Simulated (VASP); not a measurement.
Input of a VASP 6.6.1 run:

POSCAR

```
BeSe
1.0
    0.0000000000      2.5350000000      2.5350000000
    2.5350000000      0.0000000000      2.5350000000
    2.5350000000      2.5350000000      0.0000000000
Be Se
1 1
Direct
    0.0000000000      0.0000000000      0.0000000000
    0.2500000000      0.2500000000      0.2500000000
```

INCAR.step1

```
SYSTEM = BeSe
  PREC = Accurate
  ENCUT = 500
  EDIFF = 1E-8
  ISMEAR = 0
  SIGMA = 0.01
  LREAL = .False.
  LASPH = .True.
  NELM = 60
  ALGO = Normal
  LWAVE = .True.
  LCHARG = .False.
  GGA = PS
```

The input INCAR.step2:

```
SYSTEM = BeSe
  PREC = Accurate
  ENCUT = 500
  EDIFF = 1E-8
  ISMEAR = 0
  SIGMA = 0.01
  LREAL = .False.
  LASPH = .True.
  NELM = 1
  ALGO = Exact
  LWAVE = .True.
  LCHARG = .False.
  GGA = PS
  NBANDS = 64
  LOPTICS = .True.
  ISTART = 1
```

The input INCAR.step3:

```
SYSTEM = BeSe
  PREC = Accurate
  ENCUT = 500
  EDIFF = 1E-8
  ISMEAR = 0
  SIGMA = 0.01
  LREAL = .False.
  LASPH = .True.
  ALGO = EVGW0
  LWAVE = .False.
  LCHARG = .False.
  GGA = PS
  NELMGW = 1
  NBANDS = 64
  ENCUTGW = 80.0
  NOMEGA = 48
  PRECFOCK = Fast
  ISTART = 1
  NBANDSGW = 12
```

KPOINTS

```
regular mesh
0
Gamma
  4 4 4
  0 0 0
```

Potentials or basis: VASP PAW PBE potentials, release 64 (Be_GW, Se_GW).

Command:

```sh
$ cat potpaw_PBE.64/Be_GW/POTCAR potpaw_PBE.64/Se_GW/POTCAR > POTCAR
$ cp INCAR.step1 INCAR
$ mpirun -np 1 vasp_std > vasp.out
$ cp INCAR.step2 INCAR
$ mpirun -np 1 vasp_std > vasp.out
$ cp INCAR.step3 INCAR
$ mpirun -np 1 vasp_std > vasp.out
```

**Question.** What does it give for the quasiparticle gap?

**Answer.** 3.32 eV.

**Question.** What does it give for the least direct quasiparticle gap?

**Answer.** 5.87 eV.

**Question.** Predict the band gap on the k mesh, mean-field level.

**Answer.** 2.36 eV, indirect (least direct gap 4.52 eV).

Caveat: the k points lie up to 0.54 Å⁻¹ apart; bands, screening cutoff and mesh are small and nothing is extrapolated, so the quasiparticle values aren't converged. A k mesh can miss the band edges.

Cost: the VASP run behind this (2 atoms in its input) took 23 s of wall time on one MPI rank of Intel Xeon 6975P-C (Granite Rapids). The host was shared with other jobs, which can slow a run.
